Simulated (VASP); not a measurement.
NbRu: single point with LDA

Crystal: NbRu.

```
Nb Ru
1.0
     3.11939    0.00000    0.00000
     0.00000    3.11939    0.00000
     0.00000    0.00000    3.11939
Nb Ru
1 1
Direct
  0.00000 0.00000 0.00000
  0.50000 0.50000 0.50000
```

```yaml
Program: VASP 6.6.1
Task: single point
Functional: LDA
Potentials_or_basis: VASP PAW LDA potentials, release 64 (Nb_sv, Ru_pv)
Cutoff: 520 eV
k_mesh: 14 × 14 × 14
Occupations: gaussian, width 0.1 eV
Spin: no spin polarisation
```

The pressure is 0.2 GPa and the band gap on the k mesh is zero (an odd number of electrons rules out a gap without spin polarisation).

Levels at points of the mesh, in eV from the Fermi level:
```tsv
k point	band 9	band 10	band 11	band 12	band 13	band 14	band 15	band 16	band 17	band 18
(0.00, 0.00, 0.00)	-6.13	-6.13	-2.44	-2.44	-2.44	0.88	0.88	3.69	3.69	3.69
(0.50, 0.00, 0.00)	-4.19	-4.07	-2.56	-2.33	-2.33	-1.37	-0.29	-0.29	1.15	1.80
(0.50, 0.50, 0.00)	-5.87	-4.23	-4.23	-0.26	0.11	1.26	1.26	1.44	3.46	4.11
(0.50, 0.50, 0.50)	-3.59	-3.59	-3.04	-3.04	-3.04	-0.18	-0.18	3.62	3.62	7.36
```

It took 28 s on 1 thread of Intel(R) Xeon(R) 6975P-C (Granite Rapids) (shared host), peak memory 0.17 GiB.
